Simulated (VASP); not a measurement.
# CoPtO2 (R-3m) in VASP: relaxation of shape and atoms at fixed volume with r2SCAN

Aim: the relaxation of shape and atoms at fixed volume of CoPtO2 with r2SCAN.

Everything below comes from runs of VASP 6.6.1. Logs are shortened: lines on timing, memory, paths and dates and some standing lists are left out, and cuts for length are marked.

## 1. The cell of the first run

Symmetry: R-3m, No. 166, trigonal system. The conventional cell has a = 2.884 Å, b = 2.884 Å, c = 18.059 Å, α = 90.00°, β = 90.00°, γ = 120.00°. Within 2.6 Å of Co (site symmetry -3m) lie 6 O at 1.93 Å. Pt (site symmetry -3m) has 2 O at 2.03 Å within 2.7 Å. Within 2.6 Å of O (site symmetry 3m) lie 3 Co at 1.93 Å and 1 Pt at 2.03 Å and 3 O at 2.57 Å.

## 2. Relaxation of shape and atoms at fixed volume, r2SCAN (10.84 Å³/atom)

The input, POSCAR:

```
CoPtO2
1.0
    1.4420469357      0.8325661865      6.0196687411
   -1.4420469357      0.8325661865      6.0196687411
    0.0000000000     -1.6651323730      6.0196687411
Co Pt O
1 1 2
Direct
    0.5000000000      0.5000000000      0.5000000000
    0.0000000000      0.0000000000      0.0000000000
    0.8874150145      0.8874150145      0.8874150145
    0.1125849855      0.1125849855      0.1125849855
```

The input, INCAR.step1:

```
PREC = Accurate ; ENCUT = 600
ISMEAR = 0 ; SIGMA = 0.1
LREAL = False ; LASPH = True
NELM = 80 ; GGA = PE
ALGO = Normal ; EDIFF = 1E-4
LWAVE = True ; LCHARG = False
KPAR = 4
```

The input, INCAR.step2:

```
PREC = Accurate ; ENCUT = 600
EDIFF = 1E-7 ; ISMEAR = 0
SIGMA = 0.1 ; LREAL = False
LASPH = True ; NELM = 80
ALGO = Normal ; ISIF = 4
LWAVE = False ; LCHARG = False
METAGGA = R2SCAN ; LMIXTAU = True
IBRION = 2 ; NSW = 50
EDIFFG = -0.01 ; ISTART = 1
KPAR = 4
```

The input, KPOINTS:

```
Automatic mesh
0
Gamma
  18 18 18
```

Potentials or basis: VASP PAW PBE potentials, release 64 (Co, Pt, O).

Launch:

```console
$ cat potpaw_PBE.64/Co/POTCAR potpaw_PBE.64/Pt/POTCAR potpaw_PBE.64/O/POTCAR > POTCAR
$ cp INCAR.step1 INCAR
$ mpirun -np 4 vasp_std > vasp.out
$ cp INCAR.step2 INCAR
$ mpirun -np 4 vasp_std > vasp.out
```

OUTCAR:

```text
PREC = Accurate
   ENCUT = 600
   EDIFF = 1E-7
   ISMEAR = 0
   LREAL = False
   LASPH = True
   NELM = 80
   ISIF = 4
   METAGGA = R2SCAN
   IBRION = 2
   NSW = 50
   EDIFFG = -0.01
   ISTART = 1

 ion  position               nearest neighbor table
   1  0.500  0.500  0.500-   4 1.93   3 1.93   4 1.93   4 1.93   3 1.93   3 1.93
   2  0.000  0.000  0.000-   3 2.03   4 2.03
   3  0.887  0.887  0.887-   1 1.93   1 1.93   1 1.93   2 2.03
   4  0.113  0.113  0.113-   1 1.93   1 1.93   1 1.93   2 2.03

  LATTYP: Found a trigonal (rhomboedric) cell.
 ALAT       =     6.2457247436
 COS(alpha) =     0.8933838227

  Lattice vectors:

 A1 = (   1.4420469357,   0.8325661865,   6.0196687411)
 A2 = (  -1.4420469357,   0.8325661865,   6.0196687411)
 A3 = (   0.0000000000,  -1.6651323730,   6.0196687411)

Analysis of symmetry for initial positions (statically):
=====================================================================
 Subroutine PRICEL returns:
 Original cell was already a primitive cell.

 Routine SETGRP: Setting up the symmetry group for a
 trigonal (rhombohedral) supercell.

 Subroutine GETGRP returns: Found 12 space group operations
 (whereof 12 operations were pure point group operations)
 out of a pool of 12 trial point group operations.

The static configuration has the point symmetry D_3d.

Analysis of symmetry for dynamics (positions and initial velocities):
=====================================================================
 Subroutine PRICEL returns:
 Original cell was already a primitive cell.

 Routine SETGRP: Setting up the symmetry group for a
 trigonal (rhombohedral) supercell.

 Subroutine GETGRP returns: Found 12 space group operations
 (whereof 12 operations were pure point group operations)
 out of a pool of 12 trial point group operations.

The dynamic configuration has the point symmetry D_3d.

 Subroutine INISYM returns: Found 12 space group operations
 (whereof 12 operations are pure point group operations),
 and found     1 'primitive' translations

----------------------------------------------------------------------------------------

                                     Primitive cell

  volume of cell :      43.3633

  direct lattice vectors                    reciprocal lattice vectors
     1.442046936  0.832566187  6.019668741     0.346729352  0.200184285  0.055374033
    -1.442046936  0.832566187  6.019668741    -0.346729352  0.200184285  0.055374033
     0.000000000 -1.665132373  6.019668741     0.000000000 -0.400368570  0.055374033

  length of vectors
     6.245724744  6.245724744  6.245724744     0.404179756  0.404179756  0.404179756

  position of ions in fractional coordinates (direct lattice)
     0.500000000  0.500000000  0.500000000
     0.000000000  0.000000000  0.000000000
     0.887415015  0.887415015  0.887415015
     0.112584985  0.112584985  0.112584985

  ion indices of the primitive-cell ions
   primitive index   ion index
                 1           1
                 2           2
                 3           3
                 4           4

----------------------------------------------------------------------------------------

 KPOINTS: Automatic mesh

Automatic generation of k-mesh.
 Grid dimensions read from file:
 generate k-points for:   18   18   18

 Generating k-lattice:

  Cartesian coordinates                     Fractional coordinates (reciprocal lattice)
     0.019262742  0.011121349  0.003076335     0.055555556  0.000000000 -0.000000000
    -0.019262742  0.011121349  0.003076335     0.000000000  0.055555556 -0.000000000
     0.000000000 -0.022242698  0.003076335    -0.000000000 -0.000000000  0.055555556

  Length of vectors
     0.022454431  0.022454431  0.022454431

  Shift w.r.t. Gamma in fractional coordinates (k-lattice)
     0.000000000  0.000000000  0.000000000

 Subroutine IBZKPT returns following result:
 ===========================================

 Found    580 irreducible k-points:

 Following reciprocal coordinates:
            Coordinates               Weight
  0.000000  0.000000  0.000000      1.000000
  0.055556 -0.000000  0.000000      6.000000
  0.111111 -0.000000  0.000000      6.000000
  0.166667 -0.000000  0.000000      6.000000
  0.222222 -0.000000 -0.000000      6.000000
  0.277778 -0.000000  0.000000      6.000000
[... 16 lines left out ...]
 -0.277778  0.055556  0.000000     12.000000
 -0.222222  0.055556 -0.000000     12.000000
 [... further k-points ...]
   k-points           NKPTS =    580   k-points in BZ     NKDIM =    580   number of bands    NBANDS=     19
   number of dos      NEDOS =    301   number of ions     NIONS =      4
   total plane-waves  NPLWV = 125000
   dimension x,y,z NGX =    50 NGY =   50 NGZ =   50
   dimension x,y,z NGXF=   100 NGYF=  100 NGZF=  100
   ions per type =               1   1   2
   NGX,Y,Z   is equivalent  to a cutoff of  13.31, 13.31, 13.31 a.u.
   NGXF,Y,Z  is equivalent  to a cutoff of  26.62, 26.62, 26.62 a.u.
 SYSTEM =  unknown system
   PREC   = accura    normal or accurate (medium, high low for compatibility)
   ISTART =      1    job   : 0-new  1-cont  2-samecut
   ICHARG =      0    charge: 1-file 2-atom 10-const
   ISPIN  =      1    spin polarized calculation?
   LNONCOLLINEAR =      F non collinear calculations
   LSORBIT =      F    spin-orbit coupling
   LASPH  =      T    aspherical Exc in radial PAW
   ENCUT  =  600.0 eV  44.10 Ry    6.64 a.u.  12.47 12.47 12.47*2*pi/ulx,y,z
   NELM   =     80;   NELMIN=  2; NELMDL=  0     # of ELM steps
   EDIFF  = 0.1E-06   stopping-criterion for ELM
   LREAL  =      F    real-space projection
   EDIFFG = -.1E-01   stopping-criterion for IOM
   NSW    =     50    number of steps for IOM
   IBRION =      2    ionic relax: 0-MD 1-quasi-New 2-CG
   NFREE  =      1    steps in history (QN), initial steepest desc. (CG)
   ISIF   =      4    stress and relaxation
   ISYM   =      2    0-nonsym 1-usesym 2-fastsym
   POTIM  = 0.5000    time-step for ionic-motion
   TEBEG  =    0.0;   TEEND  =   0.0 temperature during run
   PSTRESS=    0.0 pullay stress
   NELECT =      31.0000    total number of electrons
   NUPDOWN=      -1.0000    fix difference up-down
   EMIN   =  10.00;   EMAX   =-10.00  energy-range for DOS
   EFERMI =   0.00;   METHOD = LEGACY
   ISMEAR =     0;   SIGMA  =   0.10  broadening in eV -4-tet -1-fermi 0-gaus
   EFERMI_NEDOS =   21; number of points for ismear=-14 and -15
   IALGO  =     38    algorithm
   IMIX   =      4    mixing-type and parameters
     AMIX     =   0.40;   BMIX     =  1.00
     AMIX_MAG =   1.60;   BMIX_MAG =  1.00
  volume/ion in A,a.u.               =      10.84        73.16
  Fermi-wavevector in a.u.,A,eV,Ry     =   1.463821  2.766221 29.154193  2.142773
  Thomas-Fermi vector in A             =   2.579871
   LORBIT       =      0    0 simple, 1 ext, 2 COOP (PROOUT), +10 PAW based schemes
   METAGGA = R2SCAN    functional components
   LHFCALC =     F    Hartree Fock is set to
   AEXX    =    0.0000 exact exchange contribution
   IVDW    =     0    specifies the selected vdW correction
   LEPSILON=     F    determine dielectric tensor
   LRPA    =     F    only Hartree local field effects (RPA)
 conjugate gradient relaxation of ions
 non-spin polarized calculation
 Gauss-broadening in eV      SIGMA  =   0.10
  energy-cutoff  :      600.00
  volume of cell :       43.36
 maximum number of plane-waves:      1468
 NGX is ok and might be reduce to    50

--------------------------------------- Ionic step        1  -------------------------------------------

 number of electron      31.0000003 magnetization

 Free energy of the ion-electron system (eV)
  ---------------------------------------------------
  ext. energy  EPLUGINS =         0.00000000
  ---------------------------------------------------
  free energy    TOTEN  =       -80.87836541 eV

  energy without entropy =      -80.87489680  energy(sigma->0) =      -80.87663110

------------------------ aborting loop because EDIFF is reached ----------------------------------------

  FORCE on cell =-STRESS in cart. coord.  units (eV):
  Direction    XX          YY          ZZ          XY          YZ          ZX
  --------------------------------------------------------------------------------------
  -------------------------------------------------------------------------------------
  Total       -3.2669849     -3.2669849     -3.7294998      0.0000000     -0.0000000      0.0000000
  in kB     -120.7079008   -120.7079008   -137.7968099      0.0000000     -0.0000000      0.0000000
  external PRESSURE =    -126.4042039 kB  Pullay stress =       0.0000000 kB
[... 137 lines left out ...]
  energy  without entropy=      -80.8756264069  energy(sigma->0) =      -80.87737982

--------------------------------------- Ionic step        5  -------------------------------------------

 number of electron      31.0000003 magnetization

 Free energy of the ion-electron system (eV)
  ---------------------------------------------------
  ext. energy  EPLUGINS =         0.00000000
  ---------------------------------------------------
  free energy    TOTEN  =       -80.87913834 eV

  energy without entropy =      -80.87563131  energy(sigma->0) =      -80.87738482

 E-fermi :   7.6139     XC(G=0): -13.2105

 val. band max:        7.5954719357   @ k =  -0.3333   0.5000   0.2778
 cond. band min:       7.6368518952   @ k =   0.5000   0.5000  -0.0000
 fundamental gap:      0.0413799595
 Fermi energy:         7.6138975096

 k-point     1 :       0.0000    0.0000    0.0000
  band No.  band energies     occupation
      1     -14.5978      2.00000
      2     -12.8353      2.00000
      3      -1.7042      2.00000
      4       0.9705      2.00000
      5       1.2340      2.00000
      6       1.2340      2.00000
[... 11 lines left out ...]
     18       9.5789      0.00000
     19      10.5224      0.00000
[... 489 lines left out ...]
      3      -0.9922      2.00000
      4       0.2225      2.00000
      5       1.4680      2.00000
      6       1.6618      2.00000
[... 11 lines left out ...]
     18       9.2075      0.00000
     19      11.1274      0.00000

 [... further k-points ...]

------------------------ aborting loop because EDIFF is reached ----------------------------------------

  FORCE on cell =-STRESS in cart. coord.  units (eV):
  Direction    XX          YY          ZZ          XY          YZ          ZX
  --------------------------------------------------------------------------------------
  -------------------------------------------------------------------------------------
  Total       -3.3384336     -3.3384336     -3.3379360      0.0000000     -0.0000000      0.0000000
  in kB     -123.3477750   -123.3477750   -123.3293873      0.0000000     -0.0000000      0.0000000
  external PRESSURE =    -123.3416457 kB  Pullay stress =       0.0000000 kB
[... 19 lines left out ...]
  FREE ENERGIE OF THE ION-ELECTRON SYSTEM (eV)
  ---------------------------------------------------
  free  energy   TOTEN  =       -80.8791383354 eV

  energy  without entropy=      -80.8756313057  energy(sigma->0) =      -80.87738482

 reached required accuracy - stopping structural energy minimisation
```

Run time: 1.8 h. Hardware: 4 MPI ranks of Intel Xeon Platinum 8488C (Sapphire Rapids), shared host; peak memory 0.99 GiB.

Results:

```
Free energy               : -80.8791 eV
Energy gained by relaxing : 0.2 meV/atom
Ionic steps               : 5
Pressure after relaxing   : -12.3 GPa
Band gap on the k mesh    : zero (an odd number of electrons rules out a gap without spin polarisation)
```

Step by step:
| step | energy change (eV) | largest force (eV/Å) | pressure (GPa) | volume (Å³) |
| --- | --- | --- | --- | --- |
| 1 | 0.0000 | 0.0199 | -12.64 | 43.36 |
| 2 | -0.0006 | 0.0520 | -12.29 | 43.36 |
| 3 | -0.0007 | 0.0447 | -12.36 | 43.36 |
| 4 | -0.0008 | 0.0112 | -12.32 | 43.36 |
| 5 | -0.0008 | 0.0007 | -12.33 | 43.36 |

Final structure:
```yaml
crystal:
  lattice:
    - [1.44430, 0.83387, 6.00091]
    - [-1.44430, 0.83387, 6.00091]
    - [0.00000, -1.66773, 6.00091]
  atoms:
    - { symbol: Co, position: [0.50000, 0.50000, 0.50000] }
    - { symbol: Pt, position: [0.00000, 0.00000, 0.00000] }
    - { symbol: O, position: [0.88728, 0.88728, 0.88728] }
    - { symbol: O, position: [0.11272, 0.11272, 0.11272] }
```

Levels at points of the mesh, in eV from the Fermi level:
```tsv
k point	band 14	band 15	band 16	band 17	band 18	band 19
(0.00, 0.00, 0.00)	-1.87	-1.58	-1.58	1.97	1.97	2.91
(0.50, 0.00, 0.00)	-1.43	0.02	1.14	1.40	1.51	2.85
(0.50, 0.50, 0.00)	-1.54	0.02	0.32	1.88	2.22	2.87
(0.50, 0.50, 0.50)	-1.30	-0.77	-0.77	1.59	1.59	4.20
```

Caveat: the PAW data sets were made with another functional, which shifts forces and pressure a little; spin-orbit coupling is left out, which moves the levels of the heavy elements; an odd number of electrons without spin polarisation forces a metal; a magnetic or distorted state may lie lower; the run has no spin polarisation; semilocal functionals often make such compounds metallic where correlation or magnetic order opens a gap, which also shifts bond lengths.

The gap in the log of VASP goes by the Fermi energy; the results here count the filled bands.